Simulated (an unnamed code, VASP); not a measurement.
Two plane-wave programs on AlAs

```
Al As
1.0
     0.00000    2.81586    2.81586
     2.81586    0.00000    2.81586
     2.81586    2.81586    0.00000
Al As
1 1
Direct
  0.00000 0.00000 0.00000
  0.75000 0.75000 0.75000
```

Change from the starting cell: mode 4 frozen in at +0.000 Å, equal normal strain along x, y and z -0.0167.

Alike in both runs: task single point; functional PBE; k mesh 8 × 8 × 8; occupations gaussian, width 0.05 eV; no spin polarisation.

```csv
,VASP,unnamed code
version,VASP 6.6.1,unnamed code
potentials or method,"VASP PAW PBE potentials, release 64 (Al, As), cutoff 500 eV","scalar-relativistic, plane waves, PAW"
valence electrons in the cell,8,18
```

The unnamed code gave:

```
gap on the k mesh at the Fermi level (eV) : 1.42
least direct gap on the mesh (eV)         : 2.18
pressure (GPa)                            : 3.8
```

Estimate VASP's values.

gap on the k mesh at the Fermi level (eV): 1.41; least direct gap on the mesh (eV): 2.18; pressure (GPa): 4.0.

VASP's potentials hold 8 valence electrons a cell and the unnamed code's 18, so a difference there can come from the potentials and not from the codes.

Cost of the runs:

|  | VASP | unnamed code |
| --- | --- | --- |
| wall time | not given | 3.3 s |
| run on | 1 core | 1 thread |
| processor | Intel Xeon 6975P-C (Granite Rapids) | Arm Neoverse N1 |
| launch command | `mpirun -np 1 vasp_std > vasp.out` | `dft run input.yaml --threads 1 --pin off --max-ram 2048MiB --backend cpu --events-out ev --progress --plain --runs-dir out` |

Each run was timed once on a host shared with other jobs, which can slow it. A run may also have computed things that aren't shown. The unnamed code was a development build. These times show the scale of the cost.
